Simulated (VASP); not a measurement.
# BaO: single point with HSE06

BaO:

```xyz
2
Lattice="0.0000 2.7719 2.7719 2.7719 0.0000 2.7719 2.7719 2.7719 0.0000" Properties=species:S:1:pos:R:3 pbc="T T T"
Ba    0.0000    0.0000    0.0000
O     2.7719    2.7719    2.7719
```

- Program: VASP 6.6.1
- Task: single point
- Functional: HSE06
- Potentials or basis: VASP PAW PBE potentials, release 64 (Ba_sv, O)
- Cutoff: 520 eV
- k mesh: 6 × 6 × 6
- Occupations: gaussian, width 0.01 eV
- Spin: no spin polarisation
- Dipole correction: no
- Grid for exact exchange (PRECFOCK): Normal
- Further INCAR settings: ALGO = Normal; EDIFF = 1e-06; NBANDS = 15
- Share of exact exchange: 0.25
- Screening parameter: 0.2079 1/Å

```json
{
  "Pressure": "1.1 GPa",
  "Band gap on the k mesh": "3.26 eV"
}
```

Levels at points of the mesh, in eV from the valence-band top:
| k point | band 4 | band 5 | band 6 | band 7 | band 8 | band 9 | band 10 | band 11 | band 12 | band 13 |
| --- | --- | --- | --- | --- | --- | --- | --- | --- | --- | --- |
| (0.00, 0.00, 0.00) | -10.83 | -10.83 | -0.39 | -0.39 | -0.39 | 4.86 | 6.11 | 6.11 | 6.11 | 8.44 |
| (0.50, 0.00, 0.00) | -10.94 | -10.94 | -2.08 | -1.58 | -1.58 | 6.36 | 8.74 | 8.74 | 9.57 | 12.27 |
| (0.50, 0.50, 0.00) | -11.45 | -11.45 | -0.18 | -0.18 | 0.00 | 3.26 | 7.46 | 10.49 | 10.95 | 11.42 |

It took 49 min on 1 thread of Oxide Virtual Turin-like Processor, with other jobs on the host, peak memory 0.26 GiB.

Caveat: the PAW data sets were made with another functional, which shifts forces and pressure a little; spin-orbit coupling is left out, which moves the levels of the heavy elements. A k mesh can miss the band edges.
